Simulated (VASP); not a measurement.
Wanted: the native input for a VASP 6.6.1 run.

```yaml
Task: single point
Functional: PBEsol
Potentials_or_basis: VASP PAW PBE potentials, release 64 (In_d, Sb)
Cutoff: 500 eV
k_mesh: 12 × 12 × 12
Occupations: gaussian, width 0.15 eV
Spin: no spin polarisation
Dipole_correction: no
Further_INCAR_settings: ALGO = Normal; EDIFF = 1e-06; NBANDS = 16
```

The structure of InSb lies in POSCAR:

```
InSb
1.0
    0.0000000000      3.2056876271      3.2056876271
    3.2056876271      0.0000000000      3.2056876271
    3.2056876271      3.2056876271      0.0000000000
In Sb
1 1
Direct
   -0.0159502752      0.0159502752     -0.0159502752
    0.7650408895      0.7349591105      0.7650408895
```

The input as run:

INCAR

```
SYSTEM = InSb
PREC = Accurate
ENCUT = 500
EDIFF = 1E-6
ISMEAR = 0
SIGMA = 0.15
LREAL = .FALSE.
LASPH = .TRUE.
NELM = 120
ALGO = Normal
ISIF = 2
LWAVE = .FALSE.
LCHARG = .FALSE.
GGA = PS
NBANDS = 16
GGA_COMPAT = .FALSE.
```

KPOINTS

```
regular mesh
0
G
  12 12 12
  0 0 0
```

Potentials or basis: VASP PAW PBE potentials, release 64 (In_d, Sb).

Command:

```sh
$ cat potpaw_PBE.64/In_d/POTCAR potpaw_PBE.64/Sb/POTCAR > POTCAR
$ mpirun -np 1 vasp_std > vasp.out
```

Results of the run:

- Pressure: 3.1 GPa
- Largest force: 1.454 eV/Å
- Band gap on the k mesh: 0.06 eV, indirect (least direct gap 0.27 eV)

Caveat: the PAW data sets were made with another functional, which shifts forces and pressure a little; spin-orbit coupling is left out, which moves the levels of the heavy elements.

Run time: 3.7 min on 1 thread of Intel Xeon 6975P-C (shared host), peak memory 0.43 GiB.
